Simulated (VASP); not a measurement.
# Ge: single point with PBEsol

The system is Ge.

```
CELL_PARAMETERS angstrom
-2.43486 2.43486 1.32683
2.43486 -2.43486 1.32683
2.43486 2.43486 -1.32683
ATOMIC_POSITIONS crystal
Ge 0.25000 0.75000 0.50000
Ge 0.50000 0.50000 0.00000
```

This cell differs from its parent crystal: strain -0.050 along x and y, -0.050 along z.

```json
{"Program": "VASP 6.6.1", "Task": "single point", "Functional": "PBEsol", "Potentials or basis": "VASP PAW PBE potentials, release 64 (Ge_d)", "Cutoff": "520 eV", "k mesh": "24 × 24 × 24", "Occupations": "gaussian, width 0.15 eV", "Spin": "no spin polarisation", "Dipole correction": "no", "Further INCAR settings": "ALGO = Normal; EDIFF = 1e-07; NBANDS = 21"}
```

| Item | Value |
| --- | --- |
| Pressure | 17.4 GPa |
| Band gap on the k mesh | zero (bands 14 and 15 overlap by 6.66 eV) |

Stress tensor (GPa, compression positive):
```
17.21  0.00  0.00
 0.00 17.21  0.00
 0.00  0.00 17.69
```

Levels at points of the mesh, in eV from the Fermi level:
| k point | band 12 | band 13 | band 14 | band 15 | band 16 | band 17 |
| --- | --- | --- | --- | --- | --- | --- |
| (0.00, 0.00, 0.00) | -3.45 | -2.85 | -2.85 | 2.86 | 8.77 | 8.77 |
| (0.50, 0.00, 0.00) | -7.26 | -2.45 | -2.38 | -1.75 | 2.17 | 4.14 |
| (0.50, 0.50, 0.00) | -11.71 | 0.56 | 0.56 | 2.34 | 2.34 | 8.47 |
| (0.50, 0.50, 0.50) | -9.44 | -7.11 | -7.11 | 6.77 | 6.77 | 13.12 |

It took 4.1 min on 1 thread of Intel(R) Xeon(R) 6975P-C (Granite Rapids), on a shared host, peak memory 0.6 GiB.

Caveat: the cell differs from its parent crystal (strain -0.050 along x and y, -0.050 along z); the cell stands under pressure; the PAW data sets were made with another functional, which shifts forces and pressure a little.
